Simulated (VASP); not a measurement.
# Na in VASP: single point with PBE

Aim: the single point of Na with PBE.

All numbers are computed with VASP 6.6.1; they aren't measurements. Logs are shortened: lines on timing, memory, paths and dates and some standing lists are left out, and cuts for length are marked.

### 1 The cell of the first run

The cell holds a slab with vacuum, 1 atom: a = 3.708 Å, b = 3.708 Å, c = 14.000 Å, α = 90.00°, β = 90.00°, γ = 109.47°.

### 2 Single point, PBE

The input, INCAR:

```
SYSTEM = Na
PREC     = Accurate       ! precision mode
ENCUT    = 400            ! plane-wave cutoff, eV
EDIFF    = 1E-6           ! SCF threshold, eV
ISMEAR   = 1              ! smearing method
SIGMA    = 0.1            ! smearing width, eV
LREAL    = .False.        ! projectors in reciprocal space
LASPH    = .True.         ! aspherical terms in the spheres
NELM     = 120            ! most SCF steps
ALGO     = Normal         ! electronic algorithm
ISIF     = 2              ! what is computed and relaxed
LWAVE    = .False.        ! write WAVECAR
LCHARG   = .False.        ! write CHGCAR
LDIPOL   = .True.       
IDIPOL   = 3            
DIPOL    = 0.5 0.5 0.500
GGA      = PE             ! functional
NBANDS   = 10             ! bands
GGA_COMPAT= .False.      
NELMDL   = -8
```

The input, KPOINTS:

```
regular mesh
0
Gamma
  5 5 1
  0 0 0
```

The input, POSCAR:

```
Na
1.0
    3.7083207790      0.0000000000      0.0000000000
   -1.2361069263      3.4962383595      0.0000000000
    0.0000000000      0.0000000000     14.0000000000
Na
1
Direct
    0.0000000000      0.0000000000      0.5000000000
```

Potentials or basis: VASP PAW PBE potentials, release 64 (Na_pv).

Run with:

```sh
cat potpaw_PBE.64/Na_pv/POTCAR > POTCAR
mpirun -np 1 vasp_std > vasp.out
```

OUTCAR:

```text
SYSTEM = Na
   PREC = Accurate
   ENCUT = 400
   EDIFF = 1E-6
   ISMEAR = 1
   LREAL = .False.
   LASPH = .True.
   NELM = 120
   ISIF = 2
   GGA = PE
   NELMDL = -8

 ion  position               nearest neighbor table
   1  0.000  0.000  0.500-

  LATTYP: Found a base centered orthorhombic cell.
 ALAT       =     4.2820000000
 B/A-ratio  =     1.4142135624
 C/A-ratio  =     3.2695002335

  Lattice vectors:

 A1 = (   3.7083207790,   0.0000000000,   0.0000000000)
 A2 = (  -1.2361069263,   3.4962383595,   0.0000000000)
 A3 = (   0.0000000000,   0.0000000000,  14.0000000000)

Analysis of symmetry for initial positions (statically):
=====================================================================
 Subroutine PRICEL returns:
 Original cell was already a primitive cell.

 Routine SETGRP: Setting up the symmetry group for a
 base centered orthorhombic supercell.

 Subroutine GETGRP returns: Found  8 space group operations
 (whereof  8 operations were pure point group operations)
 out of a pool of  8 trial point group operations.

The static configuration has the point symmetry D_2h.

Analysis of symmetry for dynamics (positions and initial velocities):
=====================================================================
 Subroutine PRICEL returns:
 Original cell was already a primitive cell.

 Routine SETGRP: Setting up the symmetry group for a
 base centered orthorhombic supercell.

 Subroutine GETGRP returns: Found  8 space group operations
 (whereof  8 operations were pure point group operations)
 out of a pool of  8 trial point group operations.

The dynamic configuration has the point symmetry D_2h.

 Subroutine INISYM returns: Found  8 space group operations
 (whereof  8 operations are pure point group operations),
 and found     1 'primitive' translations

----------------------------------------------------------------------------------------

                                     Primitive cell

  volume of cell :     181.5124

  direct lattice vectors                    reciprocal lattice vectors
     3.708320779  0.000000000  0.000000000     0.269663834  0.095340563  0.000000000
    -1.236106926  3.496238359  0.000000000     0.000000000  0.286021689  0.000000000
     0.000000000  0.000000000 14.000000000     0.000000000  0.000000000  0.071428571

  length of vectors
     3.708320779  3.708320779 14.000000000     0.286021689  0.286021689  0.071428571

  position of ions in fractional coordinates (direct lattice)
     0.000000000  0.000000000  0.500000000

  ion indices of the primitive-cell ions
   primitive index   ion index
                 1           1

----------------------------------------------------------------------------------------

 KPOINTS: regular mesh

Automatic generation of k-mesh.
 Grid dimensions read from file:
 generate k-points for:    5    5    1

 Generating k-lattice:

  Cartesian coordinates                     Fractional coordinates (reciprocal lattice)
     0.053932767  0.019068113  0.000000000     0.200000000  0.000000000  0.000000000
     0.000000000  0.057204338  0.000000000     0.000000000  0.200000000  0.000000000
     0.000000000  0.000000000  0.071428571     0.000000000  0.000000000  1.000000000

  Length of vectors
     0.057204338  0.057204338  0.071428571

  Shift w.r.t. Gamma in fractional coordinates (k-lattice)
     0.000000000  0.000000000  0.000000000

 Subroutine IBZKPT returns following result:
 ===========================================

 Found      9 irreducible k-points:

 Following reciprocal coordinates:
            Coordinates               Weight
  0.000000  0.000000  0.000000      1.000000
  0.200000  0.000000  0.000000      4.000000
  0.400000  0.000000  0.000000      4.000000
  0.200000  0.200000  0.000000      2.000000
  0.400000  0.200000  0.000000      4.000000
 -0.400000  0.200000  0.000000      4.000000
 -0.200000  0.200000  0.000000      2.000000
  0.400000  0.400000  0.000000      2.000000
 -0.400000  0.400000  0.000000      2.000000
   k-points           NKPTS =      9   k-points in BZ     NKDIM =      9   number of bands    NBANDS=     10
   number of dos      NEDOS =    301   number of ions     NIONS =      1
   total plane-waves  NPLWV =  55296
   dimension x,y,z NGX =    24 NGY =   24 NGZ =   96
   dimension x,y,z NGXF=    48 NGYF=   48 NGZF=  192
   ions per type =               1
   NGX,Y,Z   is equivalent  to a cutoff of  10.76, 10.76, 11.40 a.u.
   NGXF,Y,Z  is equivalent  to a cutoff of  21.52, 21.52, 22.80 a.u.
 SYSTEM =  Na
   PREC   = accura    normal or accurate (medium, high low for compatibility)
   ISTART =      0    job   : 0-new  1-cont  2-samecut
   ICHARG =      2    charge: 1-file 2-atom 10-const
   ISPIN  =      1    spin polarized calculation?
   LNONCOLLINEAR =      F non collinear calculations
   LSORBIT =      F    spin-orbit coupling
   LASPH  =      T    aspherical Exc in radial PAW
   ENCUT  =  400.0 eV  29.40 Ry    5.42 a.u.   6.05  6.05 22.83*2*pi/ulx,y,z
   NELM   =    120;   NELMIN=  2; NELMDL= -8     # of ELM steps
   EDIFF  = 0.1E-05   stopping-criterion for ELM
   LREAL  =      F    real-space projection
   EDIFFG = 0.1E-04   stopping-criterion for IOM
   NSW    =      0    number of steps for IOM
   IBRION =     -1    ionic relax: 0-MD 1-quasi-New 2-CG
   NFREE  =      0    steps in history (QN), initial steepest desc. (CG)
   ISIF   =      2    stress and relaxation
   ISYM   =      2    0-nonsym 1-usesym 2-fastsym
   POTIM  = 0.5000    time-step for ionic-motion
   TEBEG  =    0.0;   TEEND  =   0.0 temperature during run
   PSTRESS=    0.0 pullay stress
   NELECT =       7.0000    total number of electrons
   NUPDOWN=      -1.0000    fix difference up-down
   EMIN   =  10.00;   EMAX   =-10.00  energy-range for DOS
   EFERMI =   0.00;   METHOD = LEGACY
   ISMEAR =     1;   SIGMA  =   0.10  broadening in eV -4-tet -1-fermi 0-gaus
   EFERMI_NEDOS =   21; number of points for ismear=-14 and -15
   IALGO  =     38    algorithm
   IMIX   =      4    mixing-type and parameters
     AMIX     =   0.40;   BMIX     =  1.00
     AMIX_MAG =   1.60;   BMIX_MAG =  1.00
  volume/ion in A,a.u.               =     181.51      1224.91
  Fermi-wavevector in a.u.,A,eV,Ry     =   0.553102  1.045212  4.162322  0.305922
  Thomas-Fermi vector in A             =   1.585830
   LORBIT       =      0    0 simple, 1 ext, 2 COOP (PROOUT), +10 PAW based schemes
   GGA     = PE    functional components
   LHFCALC =     F    Hartree Fock is set to
   AEXX    =    0.0000 exact exchange contribution
   IVDW    =     0    specifies the selected vdW correction
   LEPSILON=     F    determine dielectric tensor
   LRPA    =     F    only Hartree local field effects (RPA)
 non-spin polarized calculation
 Methfessel and Paxton  Order N= 1 SIGMA  =   0.10
  energy-cutoff  :      400.00
  volume of cell :      181.51
 maximum number of plane-waves:      3318
   NGX = 13   NGY = 13   NGZ = 45

 dipolmoment           0.000000      0.000000     -0.000000 electrons x Angstroem

 number of electron       6.9999967 magnetization

 dipolmoment           0.000000      0.000000      0.000000 electrons x Angstroem

 Free energy of the ion-electron system (eV)
  ---------------------------------------------------
  ext. energy  EPLUGINS =         0.00000000
  ---------------------------------------------------
  free energy    TOTEN  =        -0.94421258 eV

  energy without entropy =       -0.94490162  energy(sigma->0) =       -0.94444226

 E-fermi :  -2.1307     XC(G=0):  -2.3528

 val. band max:       -2.1875717378   @ k =  -0.4000   0.2000   0.0000
 cond. band min:      -2.0242288536   @ k =   0.4000   0.0000   0.0000
 fundamental gap:      0.1633428841
 Fermi energy:        -2.1306775830

 k-point     1 :       0.0000    0.0000    0.0000
  band No.  band energies     occupation
      1     -27.4732      2.00000
      2     -27.4338      2.00000
      3     -27.4327      2.00000
      4      -4.0107      2.00000
      5      -1.3310     -0.00000
      6       0.2043      0.00000
      7       1.6831      0.00000
      8       1.8388      0.00000
      9       5.2942      0.00000
     10       5.4066      0.00000

 k-point     2 :       0.2000    0.0000    0.0000
  band No.  band energies     occupation
      1     -27.4725      2.00000
      2     -27.4407      2.00000
      3     -27.4334      2.00000
      4      -3.5069      2.00000
      5      -0.8519     -0.00000
      6       0.6949      0.00000
      7       2.1680      0.00000
      8       2.3159      0.00000
      9       3.6889      0.00000
     10       5.7764      0.00000

 k-point     3 :       0.4000    0.0000    0.0000
  band No.  band energies     occupation
      1     -27.4713      2.00000
      2     -27.4524      2.00000
      3     -27.4337      2.00000
      4      -2.0242     -0.06118
      5       0.4058      0.00000
      6       0.5863      0.00000
      7       2.1819      0.00000
      8       2.9918      0.00000
      9       3.6239      0.00000
     10       3.8105      0.00000

 k-point     4 :       0.2000    0.2000    0.0000
  band No.  band energies     occupation
      1     -27.4717      2.00000
      2     -27.4422      2.00000
      3     -27.4401      2.00000
      4      -2.6769      2.00000
      5      -0.0529      0.00000
      6       1.5052      0.00000
      7       2.5079      0.00000
      8       2.9766      0.00000
      9       2.9894      0.00000
     10       3.6623      0.00000

 k-point     5 :       0.4000    0.2000    0.0000
  band No.  band energies     occupation
      1     -27.4706      2.00000
      2     -27.4526      2.00000
      3     -27.4397      2.00000
      4      -0.9151     -0.00000
      5      -0.0598      0.00000
      6       1.7018      0.00000
      7       2.5156      0.00000
      8       3.0466      0.00000
      9       3.4219      0.00000
     10       4.1860      0.00000

 k-point     6 :      -0.4000    0.2000    0.0000
  band No.  band energies     occupation
      1     -27.4708      2.00000
      2     -27.4522      2.00000
      3     -27.4380      2.00000
      4      -2.1876      1.81118
      5       0.4262      0.00000
      6       1.7625      0.00000
      7       2.0558      0.00000
      8       3.4610      0.00000
      9       3.5848      0.00000
     10       4.3616      0.00000

 k-point     7 :      -0.2000    0.2000    0.0000
  band No.  band energies     occupation
      1     -27.4719      2.00000
      2     -27.4426      2.00000
      3     -27.4364      2.00000
      4      -3.3402      2.00000
      5      -0.6924     -0.00000
      6       0.8589      0.00000
      7       2.3294      0.00000
      8       2.4841      0.00000
      9       5.0924      0.00000
     10       5.4953      0.00000

 k-point     8 :       0.4000    0.4000    0.0000
  band No.  band energies     occupation
      1     -27.4697      2.00000
      2     -27.4563      2.00000
      3     -27.4438      2.00000
      4       0.0786      0.00000
      5       0.5907      0.00000
      6       1.4098      0.00000
      7       2.9470      0.00000
      8       3.0072      0.00000
      9       3.8171      0.00000
     10       4.5979      0.00000

 k-point     9 :      -0.4000    0.4000    0.0000
  band No.  band energies     occupation
      1     -27.4699      2.00000
      2     -27.4564      2.00000
      3     -27.4422      2.00000
      4      -1.3846     -0.00000
      5       1.2251      0.00000
      6       1.8211      0.00000
      7       2.8250      0.00000
      8       3.9583      0.00000
      9       4.1913      0.00000
     10       4.2557      0.00000

------------------------ aborting loop because EDIFF is reached ----------------------------------------

 vacuum level on the upper side and lower side of the slab       (xc-potential included)        -0.277        -0.277

  FORCE on cell =-STRESS in cart. coord.  units (eV):
  Direction    XX          YY          ZZ          XY          YZ          ZX
  --------------------------------------------------------------------------------------
  -------------------------------------------------------------------------------------
  Total       -0.1927749     -0.3922486     -0.0442379     -0.2820985      0.0000000      0.0000000
  in kB       -1.7015887     -3.4623074     -0.3904798     -2.4900323      0.0000000      0.0000000
  external PRESSURE =      -1.8514586 kB  Pullay stress =       0.0000000 kB

 VOLUME and BASIS-vectors are now :
 -----------------------------------------------------------------------------
  energy-cutoff  :      400.00
  volume of cell :      181.51
      direct lattice vectors                 reciprocal lattice vectors
     3.708320779  0.000000000  0.000000000     0.269663834  0.095340563  0.000000000
    -1.236106926  3.496238359  0.000000000     0.000000000  0.286021689  0.000000000
     0.000000000  0.000000000 14.000000000     0.000000000  0.000000000  0.071428571

 POSITION                                       TOTAL-FORCE (eV/Angst)
 -----------------------------------------------------------------------------------
      0.00000      0.00000      7.00000        -0.000000      0.000000      0.000000
 -----------------------------------------------------------------------------------
    total drift:                                0.000000     -0.000000      0.000000

  FREE ENERGIE OF THE ION-ELECTRON SYSTEM (eV)
  ---------------------------------------------------
  free  energy   TOTEN  =        -0.9442125768 eV

  energy  without entropy=       -0.9449016220  energy(sigma->0) =       -0.94444226

 vacuum level on the upper side and lower side of the slab         0.514         0.514
```

It took 10 s on 1 thread of Intel Xeon (Emerald Rapids), shared host; peak memory 0.21 GiB.

What came out:

```
Free energy            : -0.9442 eV
Band gap on the k mesh : zero (an odd number of electrons rules out a gap without spin polarisation)
```

Levels at points of the mesh, in eV from the Fermi level:
```
           k point  band 2  band 3  band 4  band 5  band 6  band 7
(0.00, 0.00, 0.00)  -25.30  -25.30   -1.88    0.80    2.33    3.81
```

The gap in the log of VASP goes by the Fermi energy; the results here count the filled bands.